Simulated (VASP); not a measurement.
# KF (Fm-3m) in VASP: single point with PBEsol

Aim: the single point of KF with PBEsol.

All numbers are computed with VASP 6.6.1; they aren't measurements. Logs are shortened: lines on timing, memory, paths and dates and some standing lists are left out, and cuts for length are marked.

## 1. The cell of the first run

Symmetry: Fm-3m, No. 225, cubic system. Conventional cell: a = 5.308 Å, b = 5.308 Å, c = 5.308 Å, α = 90.00°, β = 90.00°, γ = 90.00°. K (site symmetry m-3m) has 6 F at 2.65 Å within 3.5 Å. Within 3.5 Å of F (site symmetry m-3m) lie 6 K at 2.65 Å.

## 2. Single point, PBEsol

INCAR

```
PREC     = Accurate       # precision mode
ENCUT    = 520            # plane-wave cutoff, eV
EDIFF    = 1E-7           # SCF threshold, eV
ISMEAR   = -1             # smearing method
SIGMA    = 0.05           # smearing width, eV
LREAL    = F              # projectors in reciprocal space
LASPH    = T              # aspherical terms in the spheres
NELM     = 60             # most SCF steps
ALGO     = Normal         # electronic algorithm
ISIF     = 2              # what is computed and relaxed
LWAVE    = F              # write WAVECAR
LCHARG   = F              # write CHGCAR
GGA      = PS             # functional
NBANDS   = 15             # bands
```

KPOINTS

```
Automatic mesh
0
Gamma
  16 16 16
```

POSCAR

```
KF
1.0
    0.0000000000      2.6541886808      2.6541886808
    2.6541886808      0.0000000000      2.6541886808
    2.6541886808      2.6541886808      0.0000000000
K F
1 1
Direct
    0.0000000000      0.0000000000      0.0000000000
    0.5000000000      0.5000000000      0.5000000000
```

Potentials or basis: VASP PAW PBE potentials, release 64 (K_sv, F).

The run is started by

```bash
cat potpaw_PBE.64/K_sv/POTCAR potpaw_PBE.64/F/POTCAR > POTCAR
mpirun -np 1 vasp_std > vasp.out
```

OUTCAR:

```text
PREC = Accurate
   ENCUT = 520
   EDIFF = 1E-7
   ISMEAR = -1
   LREAL = F
   LASPH = T
   NELM = 60
   ISIF = 2
   GGA = PS

 ion  position               nearest neighbor table
   1  0.000  0.000  0.000-   2 2.65   2 2.65   2 2.65   2 2.65   2 2.65   2 2.65
   2  0.500  0.500  0.500-   1 2.65   1 2.65   1 2.65   1 2.65   1 2.65   1 2.65

  LATTYP: Found a face centered cubic cell.
 ALAT       =     5.3083773616

  Lattice vectors:

 A1 = (   0.0000000000,   2.6541886808,   2.6541886808)
 A2 = (   2.6541886808,   0.0000000000,   2.6541886808)
 A3 = (   2.6541886808,   2.6541886808,   0.0000000000)

Analysis of symmetry for initial positions (statically):
=====================================================================
 Subroutine PRICEL returns:
 Original cell was already a primitive cell.

 Routine SETGRP: Setting up the symmetry group for a
 face centered cubic supercell.

 Subroutine GETGRP returns: Found 48 space group operations
 (whereof 48 operations were pure point group operations)
 out of a pool of 48 trial point group operations.

The static configuration has the point symmetry O_h .

Analysis of symmetry for dynamics (positions and initial velocities):
=====================================================================
 Subroutine PRICEL returns:
 Original cell was already a primitive cell.

 Routine SETGRP: Setting up the symmetry group for a
 face centered cubic supercell.

 Subroutine GETGRP returns: Found 48 space group operations
 (whereof 48 operations were pure point group operations)
 out of a pool of 48 trial point group operations.

The dynamic configuration has the point symmetry O_h .

 Subroutine INISYM returns: Found 48 space group operations
 (whereof 48 operations are pure point group operations),
 and found     1 'primitive' translations

----------------------------------------------------------------------------------------

                                     Primitive cell

  volume of cell :      37.3960

  direct lattice vectors                    reciprocal lattice vectors
     0.000000000  2.654188681  2.654188681    -0.188381483  0.188381483  0.188381483
     2.654188681  0.000000000  2.654188681     0.188381483 -0.188381483  0.188381483
     2.654188681  2.654188681  0.000000000     0.188381483  0.188381483 -0.188381483

  length of vectors
     3.753589629  3.753589629  3.753589629     0.326286300  0.326286300  0.326286300

  position of ions in fractional coordinates (direct lattice)
     0.000000000  0.000000000  0.000000000
     0.500000000  0.500000000  0.500000000

[... 86 lines left out ...]
   PSTRESS=    0.0 pullay stress
   NELECT =      16.0000    total number of electrons
   NUPDOWN=      -1.0000    fix difference up-down
   EMIN   =  10.00;   EMAX   =-10.00  energy-range for DOS
   EFERMI =   0.00;   METHOD = LEGACY
   ISMEAR =    -1;   SIGMA  =   0.05  broadening in eV -4-tet -1-fermi 0-gaus
   EFERMI_NEDOS =   21; number of points for ismear=-14 and -15
   IALGO  =     38    algorithm
   IMIX   =      4    mixing-type and parameters
     AMIX     =   0.40;   BMIX     =  1.00
     AMIX_MAG =   1.60;   BMIX_MAG =  1.00
  volume/ion in A,a.u.               =      18.70       126.18
  Fermi-wavevector in a.u.,A,eV,Ry     =   1.233596  2.331159 20.704797  1.521760
  Thomas-Fermi vector in A             =   2.368320
   LORBIT       =      0    0 simple, 1 ext, 2 COOP (PROOUT), +10 PAW based schemes
   GGA     = PS    functional components
   LHFCALC =     F    Hartree Fock is set to
   AEXX    =    0.0000 exact exchange contribution
   IVDW    =     0    specifies the selected vdW correction
   LEPSILON=     F    determine dielectric tensor
   LRPA    =     F    only Hartree local field effects (RPA)
 non-spin polarized calculation
  energy-cutoff  :      520.00
  volume of cell :       37.40
 maximum number of plane-waves:      1036
   NGX = 13   NGY = 13   NGZ = 13

 number of electron      16.0000012 magnetization

 Free energy of the ion-electron system (eV)
  ---------------------------------------------------
  ext. energy  EPLUGINS =         0.00000000
  ---------------------------------------------------
  free energy    TOTEN  =        -8.52010373 eV

  energy without entropy =       -8.52010373  energy(sigma->0) =       -8.52010373

 E-fermi :  -1.7229     XC(G=0):  -8.7053

 val. band max:       -2.8557521246   @ k =   0.0000   0.0000   0.0000
 cond. band min:       3.2738308079   @ k =   0.0000   0.0000   0.0000
 fundamental gap:      6.1295829326
 Fermi energy:        -1.7229385667

 k-point     1 :       0.0000    0.0000    0.0000
  band No.  band energies     occupation
      1     -28.7654      2.00000
      2     -21.3945      2.00000
      3     -12.0615      2.00000
      4     -12.0615      2.00000
      5     -12.0615      2.00000
      6      -2.8558      2.00000
      7      -2.8558      2.00000
      8      -2.8558      2.00000
      9       3.2738      0.00000
     10       7.8315      0.00000
     11       7.8315      0.00000
     12       7.8315      0.00000
     13       9.5337      0.00000
     14       9.5337      0.00000
[... 401 lines left out ...]
      2     -21.4046      2.00000
      3     -12.0845      2.00000
      4     -12.0794      2.00000
      5     -12.0592      2.00000
      6      -2.9697      2.00000
      7      -2.9074      2.00000
      8      -2.8666      2.00000
      9       3.5734      0.00000
     10       7.6126      0.00000
     11       7.9479      0.00000
     12       8.0402      0.00000
     13       9.6275      0.00000
     14       9.6405      0.00000
     15      14.5333      0.00000

 [... further k-points ...]

------------------------ aborting loop because EDIFF is reached ----------------------------------------

  FORCE on cell =-STRESS in cart. coord.  units (eV):
  Direction    XX          YY          ZZ          XY          YZ          ZX
  --------------------------------------------------------------------------------------
  -------------------------------------------------------------------------------------
  Total        0.0047574      0.0047574      0.0047574      0.0000000     -0.0000000      0.0000000
  in kB        0.2038258      0.2038258      0.2038258      0.0000000     -0.0000000      0.0000000
  external PRESSURE =       0.2038258 kB  Pullay stress =       0.0000000 kB

 VOLUME and BASIS-vectors are now :
 -----------------------------------------------------------------------------
  energy-cutoff  :      520.00
  volume of cell :       37.40
      direct lattice vectors                 reciprocal lattice vectors
     0.000000000  2.654188681  2.654188681    -0.188381483  0.188381483  0.188381483
     2.654188681  0.000000000  2.654188681     0.188381483 -0.188381483  0.188381483
     2.654188681  2.654188681  0.000000000     0.188381483  0.188381483 -0.188381483

 POSITION                                       TOTAL-FORCE (eV/Angst)
 -----------------------------------------------------------------------------------
      0.00000      0.00000      0.00000         0.000000      0.000000      0.000000
      2.65419      2.65419      2.65419        -0.000000     -0.000000     -0.000000
 -----------------------------------------------------------------------------------
    total drift:                                0.000000      0.000000      0.000000

  FREE ENERGIE OF THE ION-ELECTRON SYSTEM (eV)
  ---------------------------------------------------
  free  energy   TOTEN  =        -8.5201037337 eV

  energy  without entropy=       -8.5201037336  energy(sigma->0) =       -8.52010373
```

stdout:

```text
POSCAR found type information on POSCAR K F
 POSCAR found :  2 types and       2 ions
 scaLAPACK will be used
 -----------------------------------------------------------------------------
|                                                                             |
|                                                                             |
|     You enforced a specific xc type in the INCAR file but a different       |
|     I HOPE YOU KNOW WHAT YOU ARE DOING!                                     |
|                                                                             |
 -----------------------------------------------------------------------------

 LDA part: xc-table for (Slater+PW92), standard interpolation
 POSCAR, INCAR and KPOINTS ok, starting setup
 FFT: planning ... GRIDC
 FFT: planning ... GRID_SOFT
 FFT: planning ... GRID
 WAVECAR not read
 entering main loop
```

It took 57 s on 1 thread of Intel Xeon Platinum 8488C (Sapphire Rapids), shared host; peak memory 0.21 GiB.

Results:

| Property | Result |
| --- | --- |
| Free energy | -8.5201 eV |
| Pressure | 0.0 GPa |
| Band gap on the k mesh | 6.13 eV |

Caveat: the PAW data sets were made with another functional, which shifts forces and pressure a little.
